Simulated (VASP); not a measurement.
# BN in VASP: a series of runs

The runs below take BN through single point, with PBE.

Program: VASP 6.6.1. These are calculated values, not measurements. Logs are shortened: lines on timing, memory, paths and dates and some standing lists are left out, and cuts for length are marked.

## Step 1: The cell of the first run

The cell holds a slab with vacuum, 32 atoms: a = 10.040 Å, b = 10.040 Å, c = 11.000 Å, α = 90.00°, β = 90.00°, γ = 120.00°.

## Step 2: Single point, PBE

File INCAR:

```
  PREC = Accurate
  ENCUT = 520
  EDIFF = 1E-6
  ISMEAR = -1
  SIGMA = 0.05
  LREAL = Auto
  LASPH = True
  NELM = 120
  ALGO = Normal
  ISIF = 2
  LWAVE = False
  LCHARG = False
  GGA = PE
  NBANDS = 86
  GGA_COMPAT = False
  NELMDL = -8
```

File KPOINTS:

```
Automatic mesh
0
Gamma
  1 1 1
```

File POSCAR:

```
BN
1.0
   10.0400000000      0.0000000000      0.0000000000
   -5.0200000000      8.6948950000      0.0000000000
    0.0000000000      0.0000000000     11.0000000000
B N
16 16
Direct
    0.0000299911      0.0002990260      0.0989000000
   -0.0045569771      0.2531370419      0.0871909091
   -0.0035139049      0.5014781662      0.0770909091
    0.0020571995      0.7560068293      0.0888454545
    0.2562884520      0.0076366650      0.1173363636
    0.2497750798      0.2494107174      0.1038363636
    0.2432840915      0.4988789399      0.0884545455
    0.2532139489      0.7534996110      0.0880636364
    0.4988000477     -0.0003680320      0.0906727273
    0.5006732346      0.2530795369      0.0969636364
    0.5026436919      0.4960841965      0.0992454545
    0.5075913243      0.7511189037      0.0785090909
    0.7492196130     -0.0001265110      0.0770272727
    0.7555797212      0.2426136256      0.0840545455
    0.7501555544      0.4981198738      0.0945545455
    0.7455400174      0.7462194771      0.0905454545
    0.1668501016      0.0802539881      0.1281636364
    0.1702652484      0.3369448395      0.1018818182
    0.1673996612      0.5789029080      0.0876181818
    0.1593763411      0.8242307699      0.1154000000
    0.4197955749      0.0894317873      0.1143363636
    0.4123761818      0.3290551525      0.0808909091
    0.4131005288      0.5773962768      0.0747090909
    0.4129654280      0.8335005771      0.0830181818
    0.6616241806      0.0794834210      0.0840818182
    0.6693064180      0.3297682146      0.1081636364
    0.6653394787      0.5800415071      0.0898909091
    0.6755359314      0.8397571219      0.0688090909
    0.9165202747      0.0875226210      0.0816545455
    0.9112580937      0.3335520440      0.0692363636
    0.9197254296      0.5873791460      0.0744181818
    0.9200125845      0.8406426990      0.0870545455
```

Potentials or basis: VASP PAW PBE potentials, release 64 (B, N).

On the command line:

```console
> cat potpaw_PBE.64/B/POTCAR potpaw_PBE.64/N/POTCAR > POTCAR
> mpirun -np 1 vasp_gam > vasp.out
```

OUTCAR:

```text
PREC = Accurate
   ENCUT = 520
   EDIFF = 1E-6
   ISMEAR = -1
   LREAL = Auto
   LASPH = True
   NELM = 120
   ISIF = 2
   GGA = PE
   NELMDL = -8

 ion  position               nearest neighbor table
   1  0.000  0.000  0.099-  32 1.39  17 1.49  29 1.50
   2  0.995  0.253  0.087-  29 1.44  30 1.44  18 1.53
   3  0.996  0.501  0.077-  31 1.42  30 1.46  19 1.49
   4  0.002  0.756  0.089-  20 1.40  32 1.45  31 1.47
   5  0.256  0.008  0.117-  17 1.42  21 1.42  20 1.60
   6  0.250  0.249  0.104-  22 1.44  18 1.45  17 1.50
[... 24 lines left out ...]
  31  0.920  0.587  0.074-   3 1.42   4 1.47  15 1.49
  32  0.920  0.841  0.087-   1 1.39   4 1.45  16 1.52

  LATTYP: Found a hexagonal cell.
 ALAT       =    10.0400000000
 C/A-ratio  =     1.0956175299

  Lattice vectors:

 A1 = (  10.0400000000,   0.0000000000,   0.0000000000)
 A2 = (  -5.0200000000,   8.6948950000,   0.0000000000)
 A3 = (   0.0000000000,   0.0000000000,  11.0000000000)

Analysis of symmetry for initial positions (statically):
=====================================================================
 Subroutine PRICEL returns:
 Original cell was already a primitive cell.

 Routine SETGRP: Setting up the symmetry group for a
 hexagonal supercell.

 Subroutine GETGRP returns: Found  1 space group operations
 (whereof  1 operations were pure point group operations)
 out of a pool of 24 trial point group operations.

The static configuration has the point symmetry C_1 .

Analysis of symmetry for dynamics (positions and initial velocities):
=====================================================================
 Subroutine PRICEL returns:
 Original cell was already a primitive cell.

 Routine SETGRP: Setting up the symmetry group for a
 hexagonal supercell.

 Subroutine GETGRP returns: Found  1 space group operations
 (whereof  1 operations were pure point group operations)
 out of a pool of 24 trial point group operations.

The dynamic configuration has the point symmetry C_1 .

 Subroutine INISYM returns: Found  1 space group operations
 (whereof  1 operations are pure point group operations),
 and found     1 'primitive' translations

----------------------------------------------------------------------------------------

                                     Primitive cell

  volume of cell :     960.2642

  direct lattice vectors                    reciprocal lattice vectors
    10.040000000  0.000000000  0.000000000     0.099601594  0.057505007  0.000000000
    -5.020000000  8.694895000  0.000000000     0.000000000  0.115010014  0.000000000
     0.000000000  0.000000000 11.000000000     0.000000000  0.000000000  0.090909091

  length of vectors
    10.040000000 10.039999953 11.000000000     0.115010014  0.115010014  0.090909091

  position of ions in fractional coordinates (direct lattice)
     0.000029991  0.000299026  0.098900000
     0.995443023  0.253137042  0.087190909
     0.996486095  0.501478166  0.077090909
     0.002057200  0.756006829  0.088845455
     0.256288452  0.007636665  0.117336364
     0.249775080  0.249410717  0.103836364
[... 24 lines left out ...]
     0.919725430  0.587379146  0.074418182
     0.920012585  0.840642699  0.087054546

  ion indices of the primitive-cell ions
   primitive index   ion index
                 1           1
                 2           2
                 3           3
                 4           4
                 5           5
                 6           6
[... 24 lines left out ...]
                31          31
                32          32

----------------------------------------------------------------------------------------

 KPOINTS: Automatic mesh

Automatic generation of k-mesh.
 Grid dimensions read from file:
 generate k-points for:    1    1    1

 Generating k-lattice:

  Cartesian coordinates                     Fractional coordinates (reciprocal lattice)
     0.099601594  0.057505007  0.000000000     1.000000000  0.000000000  0.000000000
     0.000000000  0.115010014  0.000000000     0.000000000  1.000000000  0.000000000
     0.000000000  0.000000000  0.090909091     0.000000000  0.000000000  1.000000000

  Length of vectors
     0.115010014  0.115010014  0.090909091

  Shift w.r.t. Gamma in fractional coordinates (k-lattice)
     0.000000000  0.000000000  0.000000000

 Subroutine IBZKPT returns following result:
 ===========================================

 Found      1 irreducible k-points:

 Following reciprocal coordinates:
            Coordinates               Weight
  0.000000  0.000000  0.000000      1.000000
   k-points           NKPTS =      1   k-points in BZ     NKDIM =      1   number of bands    NBANDS=     86
   number of dos      NEDOS =    301   number of ions     NIONS =     32
   total plane-waves  NPLWV = 537600
   dimension x,y,z NGX =    80 NGY =   80 NGZ =   84
   dimension x,y,z NGXF=   160 NGYF=  160 NGZF=  168
   ions per type =              16  16
   NGX,Y,Z   is equivalent  to a cutoff of  13.25, 13.25, 12.70 a.u.
   NGXF,Y,Z  is equivalent  to a cutoff of  26.49, 26.49, 25.39 a.u.
 SYSTEM =  unknown system
   PREC   = accura    normal or accurate (medium, high low for compatibility)
   ISTART =      0    job   : 0-new  1-cont  2-samecut
   ICHARG =      2    charge: 1-file 2-atom 10-const
   ISPIN  =      1    spin polarized calculation?
   LNONCOLLINEAR =      F non collinear calculations
   LSORBIT =      F    spin-orbit coupling
   LASPH  =      T    aspherical Exc in radial PAW
   ENCUT  =  520.0 eV  38.22 Ry    6.18 a.u.  18.67 18.67 20.45*2*pi/ulx,y,z
   NELM   =    120;   NELMIN=  2; NELMDL= -8     # of ELM steps
   EDIFF  = 0.1E-05   stopping-criterion for ELM
   LREAL  =      T    real-space projection
   EDIFFG = 0.1E-04   stopping-criterion for IOM
   NSW    =      0    number of steps for IOM
   IBRION =     -1    ionic relax: 0-MD 1-quasi-New 2-CG
   NFREE  =      0    steps in history (QN), initial steepest desc. (CG)
   ISIF   =      2    stress and relaxation
   ISYM   =      2    0-nonsym 1-usesym 2-fastsym
   POTIM  = 0.5000    time-step for ionic-motion
   TEBEG  =    0.0;   TEEND  =   0.0 temperature during run
   PSTRESS=    0.0 pullay stress
   NELECT =     128.0000    total number of electrons
   NUPDOWN=      -1.0000    fix difference up-down
   EMIN   =  10.00;   EMAX   =-10.00  energy-range for DOS
   EFERMI =   0.00;   METHOD = LEGACY
   ISMEAR =    -1;   SIGMA  =   0.05  broadening in eV -4-tet -1-fermi 0-gaus
   EFERMI_NEDOS =   21; number of points for ismear=-14 and -15
   IALGO  =     38    algorithm
   IMIX   =      4    mixing-type and parameters
     AMIX     =   0.40;   BMIX     =  1.00
     AMIX_MAG =   1.60;   BMIX_MAG =  1.00
  volume/ion in A,a.u.               =      30.01       202.51
  Fermi-wavevector in a.u.,A,eV,Ry     =   0.836273  1.580326  9.515261  0.699352
  Thomas-Fermi vector in A             =   1.949970
   LORBIT       =      0    0 simple, 1 ext, 2 COOP (PROOUT), +10 PAW based schemes
   GGA     = PE    functional components
   LHFCALC =     F    Hartree Fock is set to
   AEXX    =    0.0000 exact exchange contribution
   IVDW    =     0    specifies the selected vdW correction
   LEPSILON=     F    determine dielectric tensor
   LRPA    =     F    only Hartree local field effects (RPA)
 non-spin polarized calculation
  energy-cutoff  :      520.00
  volume of cell :      960.26
 maximum number of plane-waves:     12900
 NGX is ok and might be reduce to    80
   NGX = 37   NGY = 37   NGZ = 41

 number of electron     128.0000004 magnetization

 Free energy of the ion-electron system (eV)
  ---------------------------------------------------
  ext. energy  EPLUGINS =         0.00000000
  ---------------------------------------------------
  free energy    TOTEN  =      -278.21537569 eV

  energy without entropy =     -278.21537569  energy(sigma->0) =     -278.21537569

 E-fermi :  -2.7869     XC(G=0):  -3.8105

 val. band max:       -4.0206722633   @ k =   0.0000   0.0000   0.0000
 cond. band min:       1.0974525801   @ k =   0.0000   0.0000   0.0000
 fundamental gap:      5.1181248434
 Fermi energy:        -2.7869436225

 k-point     1 :       0.0000    0.0000    0.0000
  band No.  band energies     occupation
      1     -21.0338      2.00000
      2     -20.1226      2.00000
      3     -20.0583      2.00000
      4     -19.9391      2.00000
      5     -19.7727      2.00000
      6     -19.7107      2.00000
[... 68 lines left out ...]
     75       2.6137      0.00000
     76       3.0265      0.00000
 [bands above 76 left out]

------------------------ aborting loop because EDIFF is reached ----------------------------------------

  FORCE on cell =-STRESS in cart. coord.  units (eV):
  Direction    XX          YY          ZZ          XY          YZ          ZX
  --------------------------------------------------------------------------------------
  -------------------------------------------------------------------------------------
  Total       -1.7997293     -0.7279417     -2.7273294     -0.0644101      0.4422733     -0.9510787
  in kB       -3.0028042     -1.2145529     -4.5504823     -0.1074666      0.7379222     -1.5868515
  external PRESSURE =      -2.9226132 kB  Pullay stress =       0.0000000 kB

 VOLUME and BASIS-vectors are now :
 -----------------------------------------------------------------------------
  energy-cutoff  :      520.00
  volume of cell :      960.26
      direct lattice vectors                 reciprocal lattice vectors
    10.040000000  0.000000000  0.000000000     0.099601594  0.057505007  0.000000000
    -5.020000000  8.694895000  0.000000000     0.000000000  0.115010014  0.000000000
     0.000000000  0.000000000 11.000000000     0.000000000  0.000000000  0.090909091

 POSITION                                       TOTAL-FORCE (eV/Angst)
 -----------------------------------------------------------------------------------
     -0.00120      0.00260      1.08790        -0.187695      1.961763      0.374125
      8.72350      2.20100      0.95910         2.437438      0.235455     -0.141089
      7.48730      4.36030      0.84800         1.564739      0.242132      0.131779
     -3.77450      6.57340      0.97730        -0.227123     -1.331299      0.462271
      2.53480      0.06640      1.29070        -0.507453     -3.284554      0.543956
      1.25570      2.16860      1.14220        -0.664512     -0.512440      0.242338
[... 24 lines left out ...]
      6.28540      5.10720      0.81860        -1.857015     -0.345303      0.561102
      5.01690      7.30930      0.95760        -0.888364     -3.020610      0.371400
 -----------------------------------------------------------------------------------
    total drift:                                0.001223     -0.000029      0.000814

  FREE ENERGIE OF THE ION-ELECTRON SYSTEM (eV)
  ---------------------------------------------------
  free  energy   TOTEN  =      -278.2153756921 eV

  energy  without entropy=     -278.2153756921  energy(sigma->0) =     -278.21537569
```

Wall time 2.6 min (1 thread of Intel Xeon 6975P-C (Granite Rapids), shared host); peak memory 0.93 GiB.

Results:

* Free energy: -278.2154 eV
* Largest force: 5.124 eV/Å
* Band gap on the k mesh: 5.12 eV

Forces on the atoms (eV/Å):
```
B   -0.188  1.962  0.374
B    2.437  0.235 -0.141
B    1.565  0.242  0.132
B   -0.227 -1.331  0.462
B   -0.507 -3.285  0.544
B   -0.665 -0.512  0.242
B    3.933 -0.354 -0.258
B   -1.987 -2.697  1.236
B   -1.325  0.293  0.798
B    1.142 -0.314  0.872
B   -3.092 -0.182 -2.976
B   -2.378 -1.146 -0.766
B    0.465  1.505 -0.173
B   -4.955  0.928  0.919
B    1.291 -0.307 -0.723
B    1.900  1.823 -1.666
N   -1.599  1.777 -1.444
N   -2.178 -2.308 -0.274
N   -3.871  2.434 -0.649
N    2.216  3.875 -1.125
N    0.900 -1.597 -1.092
N    1.249  1.009  1.495
N    1.487  2.190  1.728
N    3.089  0.641 -0.236
N    1.891 -0.139 -0.410
N   -0.210  0.827 -1.257
N    0.512  0.680  1.338
N   -1.516 -3.276  1.170
N    0.597 -0.494  0.574
N    2.770  0.886  0.373
N   -1.857 -0.345  0.561
N   -0.888 -3.021  0.371
```

Levels at points of the mesh, in eV from the valence-band top:
| k point | band 60 | band 61 | band 62 | band 63 | band 64 | band 65 | band 66 | band 67 | band 68 | band 69 |
| --- | --- | --- | --- | --- | --- | --- | --- | --- | --- | --- |
| (0.00, 0.00, 0.00) | -0.34 | -0.29 | -0.14 | -0.07 | 0.00 | 5.12 | 5.24 | 5.33 | 5.36 | 5.88 |

Caveat: the k points lie up to 0.72 Å⁻¹ apart.

## Step 3: Single point, PBE

File INCAR:

```
PREC = Accurate
ENCUT = 520
EDIFF = 1E-6
ISMEAR = -1
SIGMA = 0.05
LREAL = Auto
LASPH = True
NELM = 120
ALGO = Normal
ISIF = 2
LWAVE = False
LCHARG = False
GGA = PE
NBANDS = 86
GGA_COMPAT = False
NELMDL = -8
```

KPOINTS is that of step 2.

File POSCAR:

```
BN
1.0
   10.0400000000      0.0000000000      0.0000000000
   -5.0200000000      8.6948950000      0.0000000000
    0.0000000000      0.0000000000     11.0000000000
B N
16 16
Direct
   -0.0005788902      0.0050374386      0.1083909091
   -0.0035623696      0.2503653006      0.1113636364
   -0.0034291962      0.4974643167      0.0908272727
    0.0067056959      0.7512799177      0.0976545455
    0.2522112067     -0.0019321682      0.0912090909
    0.2523668507      0.2406699563      0.1242454545
    0.2440047016      0.4906787259      0.0915000000
    0.2585898175      0.7516019457      0.0705818182
    0.4976081395      0.0044393866      0.0512363636
    0.5055153912      0.2561503043      0.0837909091
    0.5081566520      0.5023292403      0.1203545455
    0.4994147110      0.7457019320      0.0768818182
    0.7496122176      0.0017941562      0.0817909091
    0.7575182603      0.2543791501      0.0673545455
    0.7396774154      0.5000520420      0.0757363636
    0.7444811964      0.7514524327      0.0964090909
    0.1649606641      0.0769532007      0.1152727273
    0.1701537170      0.3285146054      0.1154272727
    0.1653032569      0.5732559163      0.0916636364
    0.1644947054      0.8231726778      0.0977363636
    0.4126536685      0.0871200860      0.0757272727
    0.4252203211      0.3387274947      0.1338454545
    0.4159438344      0.5827442425      0.1010000000
    0.4202762385      0.8471062618      0.0656545455
    0.6647638000      0.0915594725      0.0550818182
    0.6731388986      0.3404411439      0.0484181818
    0.6616475921      0.5818011603      0.0821181818
    0.6658439950      0.8326840060      0.0800181818
    0.9050895713      0.0785058359      0.1116363636
    0.9128583172      0.3306767937      0.1000545455
    0.9088455198      0.5708982110      0.0876000000
    0.9290702631      0.8480608449      0.1050454545
```

Potentials or basis: VASP PAW PBE potentials, release 64 (B, N).

On the command line:

```console
> cat potpaw_PBE.64/B/POTCAR potpaw_PBE.64/N/POTCAR > POTCAR
> mpirun -np 1 vasp_gam > vasp.out
```

OUTCAR:

```text
PREC = Accurate
   ENCUT = 520
   EDIFF = 1E-6
   ISMEAR = -1
   LREAL = Auto
   LASPH = True
   NELM = 120
   ISIF = 2
   GGA = PE
   NELMDL = -8

 ion  position               nearest neighbor table
   1  0.999  0.005  0.108-  32 1.37  17 1.45  29 1.46
   2  0.996  0.250  0.111-  30 1.43  29 1.50  18 1.51
   3  0.997  0.497  0.091-  31 1.40  30 1.45  19 1.47
   4  0.007  0.751  0.098-  20 1.37  32 1.52  31 1.57
[... 341 lines left out ...]
  -------------------------------------------------------------------------------------
  Total       -7.9251818     -1.9096079     -3.4432096      1.7494208      0.9042519      0.0544380
  in kB      -13.2229719     -3.1861340     -5.7449109      2.9188658      1.5087221      0.0908285
  external PRESSURE =      -7.3846723 kB  Pullay stress =       0.0000000 kB

 VOLUME and BASIS-vectors are now :
 -----------------------------------------------------------------------------
  energy-cutoff  :      520.00
  volume of cell :      960.26
      direct lattice vectors                 reciprocal lattice vectors
    10.040000000  0.000000000  0.000000000     0.099601594  0.057505007  0.000000000
    -5.020000000  8.694895000  0.000000000     0.000000000  0.115010014  0.000000000
     0.000000000  0.000000000 11.000000000     0.000000000  0.000000000  0.090909091

 POSITION                                       TOTAL-FORCE (eV/Angst)
 -----------------------------------------------------------------------------------
     10.00890      0.04380      1.19230         0.152991      0.535290      0.623525
      8.74740      2.17690      1.22500         1.418627     -1.097472     -0.066955
      7.50830      4.32540      0.99910         0.930413     -0.440421      0.372255
     -3.70410      6.53230      1.07420        -3.174862     -2.050670      0.035127
     -2.47810      8.67810      1.00330        -1.724215     -1.357597      1.260521
      1.32560      2.09260      1.36670        -0.376660      2.340893      0.068184
[... 24 lines left out ...]
      6.25890      4.96390      0.96360        -1.362403      4.624654      0.166351
      5.07060      7.37380      1.15550        -1.829784     -6.448766     -0.523169
 -----------------------------------------------------------------------------------
    total drift:                                0.000456     -0.003506      0.001522

  FREE ENERGIE OF THE ION-ELECTRON SYSTEM (eV)
  ---------------------------------------------------
  free  energy   TOTEN  =      -276.9497061737 eV

  energy  without entropy=     -276.9497061736  energy(sigma->0) =     -276.94970617
```

stdout:

```text
POSCAR found type information on POSCAR B N
 POSCAR found :  2 types and      32 ions
 scaLAPACK will be used
 LDA part: xc-table for (Slater+PW92), standard interpolation
 POSCAR, INCAR and KPOINTS ok, starting setup
 FFT: planning ... GRIDC
 FFT: planning ... GRID_SOFT
 FFT: planning ... GRID
 WAVECAR not read
 entering main loop
```

Run time: 2.7 min. Hardware: 1 thread of Intel Xeon 6975P-C (Granite Rapids), shared host; peak memory 0.93 GiB.

What came out:

| Property | Result |
| --- | --- |
| Free energy | -276.9497 eV |
| Largest force | 6.724 eV/Å |
| Band gap on the k mesh | 5.04 eV |

Forces in eV/Å, atoms in the order of the input:
```
B    0.153  0.535  0.624
B    1.419 -1.097 -0.067
B    0.930 -0.440  0.372
B   -3.175 -2.051  0.035
B   -1.724 -1.358  1.261
B   -0.377  2.341  0.068
B    2.220  0.585  1.872
B   -2.186 -2.094  2.334
B    0.032  2.716  1.367
B   -0.256  0.070  0.226
B   -3.531 -0.169 -1.839
B   -1.406  1.305  0.268
B   -2.649 -0.288 -0.492
B   -2.783 -0.163 -0.557
B    4.266 -0.321 -0.457
B    3.517  0.540 -0.870
N    0.824  1.323 -0.417
N   -1.647 -1.297 -0.314
N   -1.283  2.933 -1.677
N    2.550  2.898 -1.498
N    1.623  0.573 -1.011
N    0.887 -2.449 -1.196
N    0.260 -0.148 -0.176
N    2.317 -4.967 -0.753
N    2.434 -1.998  0.394
N   -2.119 -1.791  1.567
N    0.304  2.582  1.433
N   -1.029  0.659  0.224
N    2.124  2.656 -0.149
N    1.498  0.741 -0.217
N   -1.362  4.625  0.166
N   -1.830 -6.449 -0.523
```

Levels at points of the mesh, in eV from the valence-band top:
```csv
k point,band 61,band 62,band 63,band 64,band 65,band 66,band 67,band 68
"(0.00, 0.00, 0.00)",-0.26,-0.21,-0.10,0.00,5.04,5.11,5.15,5.27
```

Caveat: the k points lie up to 0.72 Å⁻¹ apart; the atoms stand as in a frame of molecular dynamics.
